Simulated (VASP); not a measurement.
# BeZn2Se3 in VASP: further runs

BeZn2Se3 is run at these levels: PBE; tasks: single point.

All numbers are computed with VASP 6.6.1; they aren't measurements. Logs are shortened: lines on timing, memory, paths and dates and some standing lists are left out, and cuts for length are marked.

### Step 1. The cell of the first run

Symmetry: Imm2, No. 44, orthorhombic system. The conventional cell has a = 3.909 Å, b = 11.735 Å, c = 5.573 Å, α = 90.00°, β = 90.00°, γ = 90.00°. Be (site symmetry mm2) has 4 Se at 2.24 to 2.31 Å within 3.0 Å. Within 3.3 Å of Zn (site symmetry m) lie 4 Se at 2.46 to 2.48 Å. Within 3.0 Å of Se (site symmetry mm2) lie 2 Be at 2.31 Å and 2 Zn at 2.48 Å. Se (site symmetry m) has 1 Be at 2.24 Å and 3 Zn at 2.46 to 2.48 Å within 3.0 Å.

### Step 2. Single point, PBE

The input, INCAR:

```
SYSTEM = BeZn2Se3
ALGO = Normal ; EDIFF = 1E-6
ENCUT = 520 ; GGA = PE
ISIF = 2 ; ISMEAR = 0
LASPH = .True. ; LCHARG = .True.
LELF = .True. ; LREAL = .False.
LVHAR = .True. ; LWAVE = .False.
NBANDS = 56 ; NELM = 100
PREC = Accurate ; SIGMA = 0.1
```

The input, KPOINTS:

```
k-points
0
Gamma
  4 4 2
  0 0 0
```

The input, POSCAR:

```
BeZn2Se3
1.0
    0.0000000000      0.0000000000     -5.5733040980
    1.9545370059     -5.8677059962      2.7866520490
   -7.8181480234      0.0000000000      0.0000000000
Be Zn Se
2 4 6
Direct
    0.9977368142      0.0000000000      1.0000000000
    0.9977368142      0.0000000000      0.5000000000
    0.6625029938      0.3259985026      0.8314996256
    0.6625029938      0.3259985026      0.3314996256
    0.3365044912      0.6740014974      0.6685003744
    0.3365044912      0.6740014974      0.1685003744
    0.2174837139      0.0000000000      0.7500000000
    0.2174837139      0.0000000000      0.2500000000
    0.9244431696      0.3131143524      0.5782785881
    0.9244431696      0.3131143524      0.0782785881
    0.6113288172      0.6868856476      0.9217214119
    0.6113288172      0.6868856476      0.4217214119
```

Potentials or basis: VASP PAW PBE potentials, release 64 (Be, Zn, Se).

Command:

```
cat potpaw_PBE.64/Be/POTCAR potpaw_PBE.64/Zn/POTCAR potpaw_PBE.64/Se/POTCAR > POTCAR
mpirun -np 1 vasp_std > vasp.out
```

OUTCAR:

```text
SYSTEM = BeZn2Se3
   EDIFF = 1E-6
   ENCUT = 520
   GGA = PE
   ISIF = 2
   ISMEAR = 0
   LASPH = .True.
   LREAL = .False.
   NELM = 100
   PREC = Accurate

 ion  position               nearest neighbor table
   1  0.998  0.000  0.000-  10 2.24  11 2.24   7 2.31   8 2.31
   2  0.998  0.000  0.500-   9 2.24  12 2.24   7 2.31   8 2.31
   3  0.663  0.326  0.831-   9 2.46  10 2.46   7 2.48  11 2.48
   4  0.663  0.326  0.331-  10 2.46   9 2.46   8 2.48  12 2.48
   5  0.337  0.674  0.669-  11 2.46  12 2.46   7 2.48   9 2.48
   6  0.337  0.674  0.169-  12 2.46  11 2.46   8 2.48  10 2.48
   7  0.217  0.000  0.750-   1 2.31   2 2.31   3 2.48   5 2.48
   8  0.217  0.000  0.250-   1 2.31   2 2.31   4 2.48   6 2.48
   9  0.924  0.313  0.578-   2 2.24   3 2.46   4 2.46   5 2.48
  10  0.924  0.313  0.078-   1 2.24   4 2.46   3 2.46   6 2.48
  11  0.611  0.687  0.922-   1 2.24   5 2.46   6 2.46   3 2.48
  12  0.611  0.687  0.422-   2 2.24   6 2.46   5 2.46   4 2.48

  LATTYP: Found a base centered monoclinic cell.
 ALAT       =    12.3693473660
 B/A-ratio  =     0.4505738204
 C/A-ratio  =     0.6320582479
 COS(beta)  =    -0.3160291239

  Lattice vectors:

 A1 = (   1.9545370059,  -5.8677059962,  -2.7866520490)
 A2 = (   1.9545370059,  -5.8677059962,   2.7866520490)
 A3 = (  -7.8181480234,   0.0000000000,   0.0000000000)

Analysis of symmetry for initial positions (statically):
=====================================================================
 Subroutine PRICEL returns following result:

  LATTYP: Found a body centered orthorhombic cell.
 ALAT       =     3.9090740117
 B/A-ratio  =     1.4257351182
 C/A-ratio  =     3.0020951144

  Lattice vectors:

 A1 = (   1.9545370059,  -5.8677059962,  -2.7866520490)
 A2 = (  -1.9545370058,  -5.8677059962,   2.7866520490)
 A3 = (  -1.9545370059,   5.8677059962,  -2.7866520490)

   2 primitive cells build up your supercell.

 Routine SETGRP: Setting up the symmetry group for a
 base centered monoclinic supercell.

 Subroutine GETGRP returns: Found  2 space group operations
 (whereof  2 operations were pure point group operations)
 out of a pool of  4 trial point group operations.

The static configuration has the point symmetry C_2 .

Analysis of symmetry for dynamics (positions and initial velocities):
=====================================================================
 Subroutine PRICEL returns following result:

  LATTYP: Found a body centered orthorhombic cell.
 ALAT       =     3.9090740117
 B/A-ratio  =     1.4257351182
 C/A-ratio  =     3.0020951144

  Lattice vectors:

 A1 = (   1.9545370059,  -5.8677059962,  -2.7866520490)
 A2 = (  -1.9545370058,  -5.8677059962,   2.7866520490)
 A3 = (  -1.9545370059,   5.8677059962,  -2.7866520490)

   2 primitive cells build up your supercell.

 Routine SETGRP: Setting up the symmetry group for a
 base centered monoclinic supercell.

 Subroutine GETGRP returns: Found  2 space group operations
 (whereof  2 operations were pure point group operations)
 out of a pool of  4 trial point group operations.

The dynamic configuration has the point symmetry C_2 .

 Subroutine INISYM returns: Found  2 space group operations
 (whereof  2 operations are pure point group operations),
 and found     2 'primitive' translations

----------------------------------------------------------------------------------------

                                     Primitive cell

  volume of cell :     127.8365

  direct lattice vectors                    reciprocal lattice vectors
     1.954537006 -5.867705996 -2.786652049     0.000000000 -0.085212177 -0.179426779
    -1.954537006 -5.867705996  2.786652049    -0.255815059 -0.085212177  0.000000000
    -1.954537006  5.867705996 -2.786652049    -0.255815059 -0.000000000 -0.179426779

  length of vectors
     6.783481275  6.783481275  6.783481275     0.198633038  0.269633936  0.312466500

  position of ions in fractional coordinates (direct lattice)
     0.997736814  0.000000000  0.997736814
     0.662502994  0.662999251  0.999503742
     0.336504491  0.337000749  0.999503743
     0.217483714  0.500000000  0.717483714
     0.924443170  0.156557176  0.767885993
[... 47 lines left out ...]
|     Results are often still useful ...                                      |
|                                                                             |
 -----------------------------------------------------------------------------

 Subroutine IBZKPT returns following result:
 ===========================================

 Found     14 irreducible k-points:

 Following reciprocal coordinates:
            Coordinates               Weight
  0.000000  0.000000  0.000000      1.000000
  0.250000  0.000000  0.000000      4.000000
  0.500000  0.000000  0.000000      2.000000
  0.000000  0.250000  0.000000      2.000000
  0.250000  0.250000  0.000000      4.000000
  0.500000  0.250000  0.000000      2.000000
  0.000000  0.500000  0.000000      1.000000
  0.000000  0.000000  0.500000      1.000000
  0.250000  0.000000  0.500000      4.000000
  0.500000  0.000000  0.500000      2.000000
  0.000000  0.250000  0.500000      2.000000
  0.250000  0.250000  0.500000      4.000000
  0.500000  0.250000  0.500000      2.000000
  0.000000  0.500000  0.500000      1.000000
   k-points           NKPTS =     14   k-points in BZ     NKDIM =     14   number of bands    NBANDS=     56
   number of dos      NEDOS =    301   number of ions     NIONS =     12
   total plane-waves  NPLWV = 126000
   dimension x,y,z NGX =    42 NGY =   50 NGZ =   60
   dimension x,y,z NGXF=    84 NGYF=  100 NGZF=  120
   ions per type =               2   4   6
   NGX,Y,Z   is equivalent  to a cutoff of  12.53, 12.25, 12.76 a.u.
   NGXF,Y,Z  is equivalent  to a cutoff of  25.06, 24.51, 25.52 a.u.
 SYSTEM =  BeZn2Se3
   PREC   = accura    normal or accurate (medium, high low for compatibility)
   ISTART =      0    job   : 0-new  1-cont  2-samecut
   ICHARG =      2    charge: 1-file 2-atom 10-const
   ISPIN  =      1    spin polarized calculation?
   LNONCOLLINEAR =      F non collinear calculations
   LSORBIT =      F    spin-orbit coupling
   LASPH  =      T    aspherical Exc in radial PAW
   ENCUT  =  520.0 eV  38.22 Ry    6.18 a.u.  10.36 12.61 14.54*2*pi/ulx,y,z
   NELM   =    100;   NELMIN=  2; NELMDL= -5     # of ELM steps
   EDIFF  = 0.1E-05   stopping-criterion for ELM
   LREAL  =      F    real-space projection
   EDIFFG = 0.1E-04   stopping-criterion for IOM
   NSW    =      0    number of steps for IOM
   IBRION =     -1    ionic relax: 0-MD 1-quasi-New 2-CG
   NFREE  =      0    steps in history (QN), initial steepest desc. (CG)
   ISIF   =      2    stress and relaxation
   ISYM   =      2    0-nonsym 1-usesym 2-fastsym
   POTIM  = 0.5000    time-step for ionic-motion
   TEBEG  =    0.0;   TEEND  =   0.0 temperature during run
   PSTRESS=    0.0 pullay stress
   NELECT =      88.0000    total number of electrons
   NUPDOWN=      -1.0000    fix difference up-down
   EMIN   =  10.00;   EMAX   =-10.00  energy-range for DOS
   EFERMI =   0.00;   METHOD = LEGACY
   ISMEAR =     0;   SIGMA  =   0.10  broadening in eV -4-tet -1-fermi 0-gaus
   EFERMI_NEDOS =   21; number of points for ismear=-14 and -15
   IALGO  =     38    algorithm
   IMIX   =      4    mixing-type and parameters
     AMIX     =   0.40;   BMIX     =  1.00
     AMIX_MAG =   1.60;   BMIX_MAG =  1.00
  volume/ion in A,a.u.               =      21.31       143.78
  Fermi-wavevector in a.u.,A,eV,Ry     =   1.147292  2.168068 17.909070  1.316280
  Thomas-Fermi vector in A             =   2.283973
   LORBIT       =      0    0 simple, 1 ext, 2 COOP (PROOUT), +10 PAW based schemes
   GGA     = PE    functional components
   LHFCALC =     F    Hartree Fock is set to
   AEXX    =    0.0000 exact exchange contribution
   IVDW    =     0    specifies the selected vdW correction
   LEPSILON=     F    determine dielectric tensor
   LRPA    =     F    only Hartree local field effects (RPA)
 non-spin polarized calculation
 Gauss-broadening in eV      SIGMA  =   0.10
  energy-cutoff  :      520.00
  volume of cell :      255.67
 maximum number of plane-waves:      6913
 NGX is ok and might be reduce to    42

 number of electron      88.0000002 magnetization

 Free energy of the ion-electron system (eV)
  ---------------------------------------------------
  ext. energy  EPLUGINS =         0.00000000
  ---------------------------------------------------
  free energy    TOTEN  =       -41.58467925 eV

  energy without entropy =      -41.58467925  energy(sigma->0) =      -41.58467925

 E-fermi :   2.4672     XC(G=0):  -9.2716

 val. band max:        1.9819080258   @ k =   0.0000   0.0000   0.0000
 cond. band min:       3.8408000488   @ k =   0.0000   0.0000   0.0000
 fundamental gap:      1.8588920230
 Fermi energy:         2.4671994214

 k-point     1 :       0.0000    0.0000    0.0000
  band No.  band energies     occupation
      1     -11.3550      2.00000
      2     -10.4320      2.00000
      3     -10.3635      2.00000
      4     -10.2424      2.00000
      5     -10.1526      2.00000
      6     -10.1323      2.00000
[... 815 lines left out ...]
     55       7.9531      0.00000
     56       7.9531      0.00000

------------------------ aborting loop because EDIFF is reached ----------------------------------------

  FORCE on cell =-STRESS in cart. coord.  units (eV):
  Direction    XX          YY          ZZ          XY          YZ          ZX
  --------------------------------------------------------------------------------------
  -------------------------------------------------------------------------------------
  Total        0.7760575      0.2595056      0.1627150     -0.0004082      0.0000000      0.0000000
  in kB        4.8631707      1.6261939      1.0196547     -0.0025581      0.0000000      0.0000000
  external PRESSURE =       2.5030064 kB  Pullay stress =       0.0000000 kB

 VOLUME and BASIS-vectors are now :
 -----------------------------------------------------------------------------
  energy-cutoff  :      520.00
  volume of cell :      255.67
      direct lattice vectors                 reciprocal lattice vectors
     0.000000000  0.000000000 -5.573304098     0.000000000 -0.085212177 -0.179426779
     1.954537006 -5.867705996  2.786652049     0.000000000 -0.170424353  0.000000000
    -7.818148023  0.000000000  0.000000000    -0.127907530 -0.042606088  0.000000000

 POSITION                                       TOTAL-FORCE (eV/Angst)
 -----------------------------------------------------------------------------------
      0.00000      0.00000     -5.56069         0.000000      0.000000     -0.008174
     -3.90907      0.00000     -5.56069         0.000000      0.000000     -0.008174
     -5.86361     -1.91286     -2.78389        -0.000503     -0.003832      0.007002
     -1.95454     -1.91286     -2.78389        -0.000503     -0.003832      0.007002
     -3.90907     -3.95484      0.00277         0.000503      0.003832      0.007002
     -0.00000     -3.95484      0.00277         0.000503      0.003832      0.007002
     -5.86361      0.00000     -1.21210         0.000000      0.000000      0.024257
     -1.95454      0.00000     -1.21210         0.000000      0.000000      0.024257
     -3.90907     -1.83726     -4.27966         0.000003      0.003887     -0.015043
      0.00000     -1.83726     -4.27966         0.000003      0.003887     -0.015043
     -5.86361     -4.03044     -1.49301        -0.000003     -0.003887     -0.015043
     -1.95454     -4.03044     -1.49301        -0.000003     -0.003887     -0.015043
 -----------------------------------------------------------------------------------
    total drift:                                0.000070     -0.000068     -0.000446

  FREE ENERGIE OF THE ION-ELECTRON SYSTEM (eV)
  ---------------------------------------------------
  free  energy   TOTEN  =       -41.5846792471 eV

  energy  without entropy=      -41.5846792471  energy(sigma->0) =      -41.58467925
```

Wall time 4.1 min (1 thread of Intel Xeon Platinum 8124M at 3.00GHz (Skylake/Cascade Lake), shared host); peak memory 0.44 GiB.

What came out:

```yaml
Free_energy: -41.5847 eV
Pressure: 0.3 GPa
Largest_force: 0.024 eV/Å
Band_gap_on_the_k_mesh: 1.86 eV
```

Forces on the atoms (eV/Å):
```
Be   0.000  0.000 -0.008
Be   0.000  0.000 -0.008
Zn  -0.001 -0.004  0.007
Zn  -0.001 -0.004  0.007
Zn   0.001  0.004  0.007
Zn   0.001  0.004  0.007
Se   0.000  0.000  0.024
Se   0.000  0.000  0.024
Se   0.000  0.004 -0.015
Se   0.000  0.004 -0.015
Se   0.000 -0.004 -0.015
Se   0.000 -0.004 -0.015
```

Stress tensor (GPa, compression positive):
```
0.49 0.00 0.00
0.00 0.16 0.00
0.00 0.00 0.10
```

Caveat: the k points lie up to 0.42 Å⁻¹ apart.

### Step 3. Single point, PBE

The input, INCAR:

```
SYSTEM = BeZn2Se3
PREC = Accurate
ENCUT = 520
EDIFF = 1E-6
ISMEAR = 0
SIGMA = 0.1
LREAL = .FALSE.
LASPH = .TRUE.
NELM = 100
ALGO = Normal
ISIF = 2
LWAVE = .FALSE.
LCHARG = .FALSE.
GGA = PE
NBANDS = 56
```

The input, KPOINTS:

```
Automatic mesh
0
G
  4 4 2
  0 0 0
```

The input, POSCAR:

```
BeZn2Se3
1.0
   -0.0002589180      0.0001781512     -5.5570659710
    1.9625980244     -5.8689346709      2.7783665265
   -7.8486231063      0.0004973218      0.0003918451
Be Zn Se
2 4 6
Direct
    0.9977149138     -0.0000252145      1.0000052359
    0.9978402436      0.0000098669      0.4999888102
    0.6627689117      0.3258405717      0.8314853646
    0.6626982102      0.3258204085      0.3314857694
    0.3368549983      0.6742207314      0.6685121504
    0.3369608947      0.6741515998      0.1685370628
    0.2169444295      0.0000321781      0.7500015373
    0.2169378502     -0.0000327216      0.2499840541
    0.9244171918      0.3131849500      0.5783003978
    0.9244265604      0.3132063767      0.0783312180
    0.6111929866      0.6867751445      0.9216543935
    0.6112428092      0.6868161083      0.4217140059
```

Potentials or basis: VASP PAW PBE potentials, release 64 (Be, Zn, Se).

Command:

```
cat potpaw_PBE.64/Be/POTCAR potpaw_PBE.64/Zn/POTCAR potpaw_PBE.64/Se/POTCAR > POTCAR
mpirun -np 1 vasp_std > vasp.out
```

Wall time 5.6 min (1 thread of Intel Xeon Platinum 8124M at 3.00GHz (Skylake/Cascade Lake), shared host); peak memory 0.47 GiB.

It converged, with:

```
Free energy            : -41.5861 eV
Pressure               : 0.2 GPa
Largest force          : 0.012 eV/Å
Band gap on the k mesh : 1.87 eV
```

Forces in eV/Å, atoms in the order of the input:
```
Be   0.000 -0.001 -0.007
Be   0.000  0.000 -0.005
Zn   0.000 -0.003  0.003
Zn   0.000 -0.003  0.003
Zn   0.000  0.004  0.000
Zn   0.001  0.003  0.002
Se  -0.001  0.000  0.012
Se   0.000  0.000  0.012
Se   0.000  0.005 -0.005
Se   0.000  0.006 -0.005
Se   0.000 -0.006 -0.004
Se   0.000 -0.006 -0.005
```

Levels at points of the mesh, in eV from the valence-band top:
| k point | band 42 | band 43 | band 44 | band 45 | band 46 | band 47 |
| --- | --- | --- | --- | --- | --- | --- |
| (0.00, 0.00, 0.00) | -0.13 | -0.09 | 0.00 | 1.87 | 2.85 | 3.26 |
| (0.50, 0.00, 0.00) | -0.88 | -0.84 | -0.71 | 2.72 | 2.73 | 3.89 |
| (0.50, 0.50, 0.00) | -0.88 | -0.84 | -0.71 | 2.72 | 2.73 | 3.89 |
| (0.00, 0.50, 0.00) | -1.42 | -0.57 | -0.22 | 2.69 | 2.85 | 3.26 |
| (0.00, 0.00, 0.50) | -1.01 | -0.54 | -0.54 | 3.61 | 3.61 | 4.56 |
| (0.50, 0.00, 0.50) | -1.06 | -0.81 | -0.81 | 3.66 | 3.66 | 4.11 |
| (0.50, 0.50, 0.50) | -1.06 | -0.81 | -0.81 | 3.66 | 3.66 | 4.11 |
| (0.00, 0.50, 0.50) | -1.35 | -1.22 | -1.22 | 3.62 | 3.62 | 3.71 |

Caveat: the k points lie up to 0.42 Å⁻¹ apart.
